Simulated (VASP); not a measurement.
# FeCo3 (Pm-3m) in VASP: further runs

The runs below take FeCo3 through single point, with PBEsol.

All numbers are computed with VASP 6.6.1; they aren't measurements. Logs are shortened: lines on timing, memory, paths and dates and some standing lists are left out, and cuts for length are marked.

## Step 1: The cell of the first run

The structure is cubic, space group Pm-3m (No. 221). Conventional cell: a = 3.282 Å, b = 3.282 Å, c = 3.282 Å, α = 90.00°, β = 90.00°, γ = 90.00°. Fe (site symmetry m-3m) has 12 Co at 2.32 Å within 3.1 Å. Within 3.1 Å of Co (site symmetry 4/mmm) lie 4 Fe at 2.32 Å and 8 Co at 2.32 Å.

## Step 2: Single point, PBEsol

The input, INCAR:

```
ALGO = Fast
EDIFF = 1E-6
ENCUT = 520
GGA = PS
ISIF = 2
ISMEAR = 0
LASPH = True
LCHARG = True
LELF = True
LREAL = False
LVHAR = True
LWAVE = False
NBANDS = 26
NELM = 60
PREC = Accurate
SIGMA = 0.1
```

The input, KPOINTS:

```
k-points
0
Gamma
  12 12 12
```

The input, POSCAR:

```
FeCo3
1.0
    3.2822555600      0.0000000000      0.0000000000
    0.0000000000      3.2822555600      0.0000000000
    0.0000000000      0.0000000000      3.2822555600
Fe Co
1 3
Direct
    0.0000000000      0.0000000000      0.0000000000
    0.5000000000      0.5000000000      0.0000000000
    0.5000000000      0.0000000000      0.5000000000
    0.0000000000      0.5000000000      0.5000000000
```

Potentials or basis: VASP PAW PBE potentials, release 64 (Fe, Co).

Launch:

```sh
> cat potpaw_PBE.64/Fe/POTCAR potpaw_PBE.64/Co/POTCAR > POTCAR
> mpirun -np 1 vasp_std > vasp.out
```

OUTCAR:

```text
EDIFF = 1E-6
   ENCUT = 520
   GGA = PS
   ISIF = 2
   ISMEAR = 0
   LASPH = True
   LREAL = False
   NELM = 60
   PREC = Accurate

 ion  position               nearest neighbor table
   1  0.000  0.000  0.000-   2 2.32   3 2.32   4 2.32   3 2.32   4 2.32   2 2.32   4 2.32   4 2.32
                             2 2.32   3 2.32   3 2.32   2 2.32
   2  0.500  0.500  0.000-   1 2.32   3 2.32   4 2.32   3 2.32   4 2.32   1 2.32   3 2.32   3 2.32
                             1 2.32   4 2.32   4 2.32   1 2.32
   3  0.500  0.000  0.500-   1 2.32   2 2.32   4 2.32   1 2.32   2 2.32   2 2.32   4 2.32   2 2.32
                             1 2.32   4 2.32   1 2.32   4 2.32
   4  0.000  0.500  0.500-   1 2.32   2 2.32   3 2.32   1 2.32   2 2.32   1 2.32   3 2.32   1 2.32
                             2 2.32   3 2.32   2 2.32   3 2.32

  LATTYP: Found a simple cubic cell.
 ALAT       =     3.2822555600

  Lattice vectors:

 A1 = (   3.2822555600,   0.0000000000,   0.0000000000)
 A2 = (   0.0000000000,   3.2822555600,   0.0000000000)
 A3 = (   0.0000000000,   0.0000000000,   3.2822555600)

Analysis of symmetry for initial positions (statically):
=====================================================================
 Subroutine PRICEL returns:
 Original cell was already a primitive cell.

 Routine SETGRP: Setting up the symmetry group for a
 simple cubic supercell.

 Subroutine GETGRP returns: Found 48 space group operations
 (whereof 48 operations were pure point group operations)
 out of a pool of 48 trial point group operations.

The static configuration has the point symmetry O_h .

Analysis of symmetry for dynamics (positions and initial velocities):
=====================================================================
 Subroutine PRICEL returns:
 Original cell was already a primitive cell.

 Routine SETGRP: Setting up the symmetry group for a
 simple cubic supercell.

 Subroutine GETGRP returns: Found 48 space group operations
 (whereof 48 operations were pure point group operations)
 out of a pool of 48 trial point group operations.

The dynamic configuration has the point symmetry O_h .

 Subroutine INISYM returns: Found 48 space group operations
 (whereof 48 operations are pure point group operations),
 and found     1 'primitive' translations

----------------------------------------------------------------------------------------

                                     Primitive cell

  volume of cell :      35.3604

  direct lattice vectors                    reciprocal lattice vectors
     3.282255560  0.000000000  0.000000000     0.304668537  0.000000000  0.000000000
     0.000000000  3.282255560  0.000000000     0.000000000  0.304668537  0.000000000
     0.000000000  0.000000000  3.282255560     0.000000000  0.000000000  0.304668537

  length of vectors
     3.282255560  3.282255560  3.282255560     0.304668537  0.304668537  0.304668537

  position of ions in fractional coordinates (direct lattice)
     0.000000000  0.000000000  0.000000000
     0.500000000  0.500000000  0.000000000
     0.500000000  0.000000000  0.500000000
     0.000000000  0.500000000  0.500000000

  ion indices of the primitive-cell ions
   primitive index   ion index
                 1           1
                 2           2
                 3           3
                 4           4

----------------------------------------------------------------------------------------

 KPOINTS: k-points

Automatic generation of k-mesh.
 Grid dimensions read from file:
 generate k-points for:   12   12   12

 Generating k-lattice:

  Cartesian coordinates                     Fractional coordinates (reciprocal lattice)
     0.025389045  0.000000000  0.000000000     0.083333333  0.000000000  0.000000000
     0.000000000  0.025389045  0.000000000     0.000000000  0.083333333  0.000000000
     0.000000000  0.000000000  0.025389045     0.000000000  0.000000000  0.083333333

  Length of vectors
     0.025389045  0.025389045  0.025389045

  Shift w.r.t. Gamma in fractional coordinates (k-lattice)
     0.000000000  0.000000000  0.000000000

 Subroutine IBZKPT returns following result:
 ===========================================

 Found     84 irreducible k-points:

 Following reciprocal coordinates:
            Coordinates               Weight
  0.000000  0.000000  0.000000      1.000000
  0.083333  0.000000  0.000000      6.000000
  0.166667  0.000000  0.000000      6.000000
  0.250000  0.000000  0.000000      6.000000
  0.333333  0.000000  0.000000      6.000000
  0.416667  0.000000  0.000000      6.000000
[... 16 lines left out ...]
  0.333333  0.333333  0.000000     12.000000
  0.416667  0.333333  0.000000     24.000000
 [... further k-points ...]
   k-points           NKPTS =     84   k-points in BZ     NKDIM =     84   number of bands    NBANDS=     26
   number of dos      NEDOS =    301   number of ions     NIONS =      4
   total plane-waves  NPLWV =  13824
   dimension x,y,z NGX =    24 NGY =   24 NGZ =   24
   dimension x,y,z NGXF=    48 NGYF=   48 NGZF=   48
   ions per type =               1   3
   NGX,Y,Z   is equivalent  to a cutoff of  12.16, 12.16, 12.16 a.u.
   NGXF,Y,Z  is equivalent  to a cutoff of  24.31, 24.31, 24.31 a.u.
 SYSTEM =  unknown system
   PREC   = accura    normal or accurate (medium, high low for compatibility)
   ISTART =      0    job   : 0-new  1-cont  2-samecut
   ICHARG =      2    charge: 1-file 2-atom 10-const
   ISPIN  =      1    spin polarized calculation?
   LNONCOLLINEAR =      F non collinear calculations
   LSORBIT =      F    spin-orbit coupling
   LASPH  =      T    aspherical Exc in radial PAW
   ENCUT  =  520.0 eV  38.22 Ry    6.18 a.u.   6.10  6.10  6.10*2*pi/ulx,y,z
   NELM   =     60;   NELMIN=  2; NELMDL= -5     # of ELM steps
   EDIFF  = 0.1E-05   stopping-criterion for ELM
   LREAL  =      F    real-space projection
   EDIFFG = 0.1E-04   stopping-criterion for IOM
   NSW    =      0    number of steps for IOM
   IBRION =     -1    ionic relax: 0-MD 1-quasi-New 2-CG
   NFREE  =      0    steps in history (QN), initial steepest desc. (CG)
   ISIF   =      2    stress and relaxation
   ISYM   =      2    0-nonsym 1-usesym 2-fastsym
   POTIM  = 0.5000    time-step for ionic-motion
   TEBEG  =    0.0;   TEEND  =   0.0 temperature during run
   PSTRESS=    0.0 pullay stress
   NELECT =      35.0000    total number of electrons
   NUPDOWN=      -1.0000    fix difference up-down
   EMIN   =  10.00;   EMAX   =-10.00  energy-range for DOS
   EFERMI =   0.00;   METHOD = LEGACY
   ISMEAR =     0;   SIGMA  =   0.10  broadening in eV -4-tet -1-fermi 0-gaus
   EFERMI_NEDOS =   21; number of points for ismear=-14 and -15
   IALGO  =     68    algorithm
   IMIX   =      4    mixing-type and parameters
     AMIX     =   0.40;   BMIX     =  1.00
     AMIX_MAG =   1.60;   BMIX_MAG =  1.00
  volume/ion in A,a.u.               =       8.84        59.66
  Fermi-wavevector in a.u.,A,eV,Ry     =   1.631518  3.083121 36.216667  2.661850
  Thomas-Fermi vector in A             =   2.723641
   LORBIT       =      0    0 simple, 1 ext, 2 COOP (PROOUT), +10 PAW based schemes
   GGA     = PS    functional components
   LHFCALC =     F    Hartree Fock is set to
   AEXX    =    0.0000 exact exchange contribution
   IVDW    =     0    specifies the selected vdW correction
   LEPSILON=     F    determine dielectric tensor
   LRPA    =     F    only Hartree local field effects (RPA)
 non-spin polarized calculation
 RMM-DIIS sequential band-by-band and
 Gauss-broadening in eV      SIGMA  =   0.10
  energy-cutoff  :      520.00
  volume of cell :       35.36
 maximum number of plane-waves:       976
   NGX = 13   NGY = 13   NGZ = 13

 number of electron      35.0000024 magnetization

 Free energy of the ion-electron system (eV)
  ---------------------------------------------------
  ext. energy  EPLUGINS =         0.00000000
  ---------------------------------------------------
  free energy    TOTEN  =       -31.16126712 eV

  energy without entropy =      -31.13066829  energy(sigma->0) =      -31.14596770

 E-fermi :  12.1455     XC(G=0): -14.8451

 val. band max:       12.1451205023   @ k =   0.2500   0.2500   0.0000
 cond. band min:      12.1476215498   @ k =   0.5000   0.1667   0.1667
 fundamental gap:      0.0025010475
 Fermi energy:        12.1454715723

 k-point     1 :       0.0000    0.0000    0.0000
  band No.  band energies     occupation
      1       1.9919      2.00000
      2       6.0334      2.00000
      3       6.0334      2.00000
      4       6.1170      2.00000
      5       6.8671      2.00000
      6       6.8671      2.00000
[... 18 lines left out ...]
     25      24.6933      0.00000
     26      24.7074      0.00000

 k-point     2 :       0.0833    0.0000    0.0000
  band No.  band energies     occupation
      1       2.1015      2.00000
      2       6.0743      2.00000
      3       6.1026      2.00000
      4       6.1742      2.00000
      5       6.9099      2.00000
      6       6.9181      2.00000
[... 18 lines left out ...]
     25      24.6920      0.00000
     26      24.7437      0.00000

 k-point     3 :       0.1667    0.0000    0.0000
  band No.  band energies     occupation
      1       2.4253      2.00000
      2       6.1603      2.00000
      3       6.3011      2.00000
      4       6.3568      2.00000
      5       7.0362      2.00000
      6       7.0710      2.00000
[... 18 lines left out ...]
     25      24.6894      0.00000
     26      24.7093      0.00000

 k-point     4 :       0.2500    0.0000    0.0000
  band No.  band energies     occupation
      1       2.9473      2.00000
      2       6.2277      2.00000
      3       6.6002      2.00000
      4       6.6428      2.00000
      5       7.2402      2.00000
      6       7.3254      2.00000
[... 18 lines left out ...]
     25      24.6533      0.00000
     26      24.6895      0.00000
[... 496 lines left out ...]
      1       5.8719      2.00000
      2       5.9903      2.00000
      3       7.8396      2.00000
      4       7.8726      2.00000
      5       8.3104      2.00000
      6       8.3237      2.00000
[... 18 lines left out ...]
     25      23.4665      0.00000
     26      23.6231      0.00000

 k-point    23 :       0.3333    0.3333    0.0000
  band No.  band energies     occupation
      1       5.0467      2.00000
      2       7.2517      2.00000
      3       7.2729      2.00000
      4       7.6701      2.00000
      5       7.9897      2.00000
      6       8.0727      2.00000
[... 18 lines left out ...]
     25      22.0259      0.00000
     26      25.8830      0.00000

 k-point    24 :       0.4167    0.3333    0.0000
  band No.  band energies     occupation
      1       5.7174      2.00000
      2       6.9670      2.00000
      3       7.6771      2.00000
      4       7.9302      2.00000
      5       8.1115      2.00000
      6       8.2763      2.00000
[... 18 lines left out ...]
     25      23.1859      0.00000
     26      25.8028      0.00000

 [... further k-points ...]

------------------------ aborting loop because EDIFF is reached ----------------------------------------

  FORCE on cell =-STRESS in cart. coord.  units (eV):
  Direction    XX          YY          ZZ          XY          YZ          ZX
  --------------------------------------------------------------------------------------
  -------------------------------------------------------------------------------------
  Total        9.0515082      9.0515082      9.0515082      0.0000000      0.0000000     -0.0000000
  in kB      410.1232167    410.1232167    410.1232167      0.0000000      0.0000000     -0.0000000
  external PRESSURE =     410.1232167 kB  Pullay stress =       0.0000000 kB

 VOLUME and BASIS-vectors are now :
 -----------------------------------------------------------------------------
  energy-cutoff  :      520.00
  volume of cell :       35.36
      direct lattice vectors                 reciprocal lattice vectors
     3.282255560  0.000000000  0.000000000     0.304668537  0.000000000  0.000000000
     0.000000000  3.282255560  0.000000000     0.000000000  0.304668537  0.000000000
     0.000000000  0.000000000  3.282255560     0.000000000  0.000000000  0.304668537

 POSITION                                       TOTAL-FORCE (eV/Angst)
 -----------------------------------------------------------------------------------
      0.00000      0.00000      0.00000         0.000000      0.000000      0.000000
      1.64113      1.64113      0.00000         0.000000      0.000000      0.000000
      1.64113      0.00000      1.64113         0.000000      0.000000      0.000000
      0.00000      1.64113      1.64113         0.000000      0.000000      0.000000
 -----------------------------------------------------------------------------------
    total drift:                                0.000000     -0.000000     -0.000000

  FREE ENERGIE OF THE ION-ELECTRON SYSTEM (eV)
  ---------------------------------------------------
  free  energy   TOTEN  =       -31.1612671226 eV

  energy  without entropy=      -31.1306682866  energy(sigma->0) =      -31.14596770
```

It took 26 s on 1 thread of Intel Xeon 6975P-C (Granite Rapids), shared host; peak memory 0.18 GiB.

Results:

```
Free energy            : -31.1613 eV
Pressure               : 41.0 GPa
Band gap on the k mesh : zero (an odd number of electrons rules out a gap without spin polarisation)
```

Caveat: the cell stands under pressure; the PAW data sets were made with another functional, which shifts forces and pressure a little; the run has no spin polarisation.

## Step 3: Single point, PBEsol

This run uses another cell than the first one, of 9.50 Å³/atom.

The input, INCAR:

```
PREC = Accurate
ENCUT = 520
EDIFF = 1E-6
ISMEAR = 0
SIGMA = 0.1
LREAL = F
LASPH = T
NELM = 100
ALGO = Normal
ISIF = 2
LWAVE = F
LCHARG = F
GGA = PS
NBANDS = 26
```

The input, KPOINTS:

```
regular mesh
0
Gamma
  12 12 12
```

The input, POSCAR:

```
FeCo3
1.0
    3.3623419630      0.0000000000      0.0000000000
    0.0000000000      3.3623419630      0.0000000000
    0.0000000000      0.0000000000      3.3623419630
Fe Co
1 3
Direct
    0.0000000000      0.0000000000      0.0000000000
    0.5000000000      0.5000000000      0.0000000000
    0.5000000000      0.0000000000      0.5000000000
    0.0000000000      0.5000000000      0.5000000000
```

Potentials or basis: VASP PAW PBE potentials, release 64 (Fe, Co).

Launch:

```sh
> cat potpaw_PBE.64/Fe/POTCAR potpaw_PBE.64/Co/POTCAR > POTCAR
> mpirun -np 1 vasp_std > vasp.out
```

Wall time 44 s (1 thread of Intel Xeon 6975P-C (Granite Rapids), shared host); peak memory 0.21 GiB.

It converged, with:

```
Free energy            : -31.5766 eV
Pressure               : 11.2 GPa
Band gap on the k mesh : zero (an odd number of electrons rules out a gap without spin polarisation)
```

Levels at points of the mesh, in eV from the Fermi level:
```csv
k point,band 15,band 16,band 17,band 18,band 19,band 20,band 21,band 22
"(0.00, 0.00, 0.00)",0.58,0.58,0.64,0.64,1.01,1.01,1.01,2.99
"(0.50, 0.00, 0.00)",-0.85,-0.76,-0.76,-0.45,-0.20,0.14,0.58,1.01
"(0.50, 0.50, 0.00)",-1.35,-0.83,-0.78,-0.76,-0.43,-0.43,2.23,2.23
"(0.50, 0.50, 0.50)",-0.16,-0.16,0.32,0.32,0.32,0.66,0.66,0.66
```

Caveat: the cell stands under pressure; the PAW data sets were made with another functional, which shifts forces and pressure a little; the run has no spin polarisation. Spin polarisation is off, so any magnetic state and its effect on volume and gap are missing.
